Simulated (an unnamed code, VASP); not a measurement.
LiY3 in VASP and in the unnamed code

```
CELL_PARAMETERS angstrom
-2.36719 2.36719 5.37991
2.36719 -2.36719 5.37991
2.36719 2.36719 -5.37991
ATOMIC_POSITIONS crystal
Y 0.50000 0.50000 0.00000
Y 0.25000 0.75000 0.50000
Y 0.75000 0.25000 0.50000
Li 0.00000 0.00000 0.00000
```

Alike in both runs: functional PBE; k mesh 7 × 7 × 7; occupations fermi-dirac, width 0.05 eV; no spin polarisation.

|  | VASP | unnamed code |
| --- | --- | --- |
| version | VASP 6.6.1 | unnamed code |
| potentials or method | VASP PAW PBE potentials, release 64 (Y_sv, Li_sv) | unnamed-code PAW |
| plane-wave cutoff (eV) | 1000 | 420 |
| valence electrons in the cell | 36 | 36 |
| task | single point | band structure |

|  | VASP | unnamed code | unnamed code less VASP |
| --- | --- | --- | --- |
| gap on the k mesh at the Fermi level (eV) | none | none | - |
| pressure (GPa) | -0.4 | -0.3 | +0.08 |
| traceless stress, the component that is largest in VASP (GPa) | -0.23 | -0.21 | +0.019 |

A gap of «none» marks a metal or a gap that the smearing closes.

Time and hardware:

- unnamed code: 10 s of wall time on 2 threads of an Arm Neoverse V2, started by `dft run input.yaml --threads 2 --pin off --max-ram 5632MiB --backend cpu --events-out ev --progress --plain --runs-dir out`.

Each run was timed once on a shared host, so it is rough. A time includes anything else that the run computed. The unnamed code was a development build. These times show the scale of the cost.
